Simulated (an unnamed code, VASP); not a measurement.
**One calculation of Au, two programs**

INCAR

```
SYSTEM = Au
  PREC = Accurate
  ENCUT = 520
  EDIFF = 1E-6
  ISMEAR = 0
  SIGMA = 0.15
  LREAL = .FALSE.
  LASPH = .TRUE.
  NELM = 80
  ALGO = Fast
  ISIF = 2
  LWAVE = .FALSE.
  LCHARG = .FALSE.
  GGA = PS
  NBANDS = 18
```

KPOINTS

```
regular mesh
0
G
  24 24 24
  0 0 0
```

POSCAR

```
Au
1.0
    0.0000000000     -2.0419343851     -2.0419343851
   -2.0419343851      0.0000000000     -2.0419343851
    2.0419343851      2.0419343851     -4.0838687702
Au
2
Direct
    0.4911641647      0.4911641647      0.5265075059
    0.0088358353      0.0088358353     -0.0265075059
```

Input for the unnamed code:

```yaml
crystal:
  lattice:
    - [0.0, -2.0419343851, -2.0419343851]
    - [-2.0419343851, 0.0, -2.0419343851]
    - [2.0419343851, 2.0419343851, -4.0838687702]
  atoms:
    - { symbol: Au, position: [0.4911641647, 0.4911641647, 0.5265075059] }
    - { symbol: Au, position: [0.0088358353, 0.0088358353, -0.0265075059] }
basis:
  ecutwfc: 420
kpoints:
  mp_grid: { grid: [24, 24, 24] }
hamiltonian:
  xc: pbesol
scf:
  occupations: { method: gaussian, width: 0.15 }
output:
  forces: true
  stress: true
  eigenvalues: true
```

Change from the starting cell: mode 6 (152.2 1/cm) frozen in, largest displacement +0.125 Å.

Alike in both runs: task single point; functional PBEsol; k mesh 24 × 24 × 24; occupations gaussian, width 0.15 eV; no spin polarisation.

|  | VASP | unnamed code |
| --- | --- | --- |
| version | VASP 6.6.1 | unnamed code |
| potentials or method | VASP PAW PBE potentials, release 64 (Au) | scalar-relativistic, plane waves, PAW |
| plane-wave cutoff (eV) | 520 | 420 |
| valence electrons in the cell | 22 | 38 |

The unnamed code gave:

- gap on the k mesh at the Fermi level (eV): none
- pressure (GPa): 6.5
- traceless stress, the component that is largest in VASP (GPa): 1.36
- rms of the force components (eV/Å): 1.365

Q: What did VASP give for the same quantities?

A: gap on the k mesh at the Fermi level (eV): none; pressure (GPa): 6.3; traceless stress, the component that is largest in VASP (GPa): 1.36; rms of the force components (eV/Å): 1.359.

VASP's potentials were made for PBE, not for PBEsol. Atom by atom the forces differ by 0.006 eV/Å (rms over components). A gap of «none» marks a metal or a gap that the smearing closes. VASP's potentials hold 22 valence electrons a cell and the unnamed code's 38, so a difference there can come from the potentials and not from the codes.

Spin-orbit coupling is off throughout.

Cost of the runs:

- unnamed code: 42 s of wall time on 2 threads of an AMD EPYC (Zen 3), started by `dft run input.yaml --threads 2 --pin off --max-ram 5120MiB --backend cpu --events-out ev --progress --plain --runs-dir out`.

Each run was timed once on a host shared with other jobs, which can slow it. A time includes anything else that the run computed. The unnamed code was a development build.
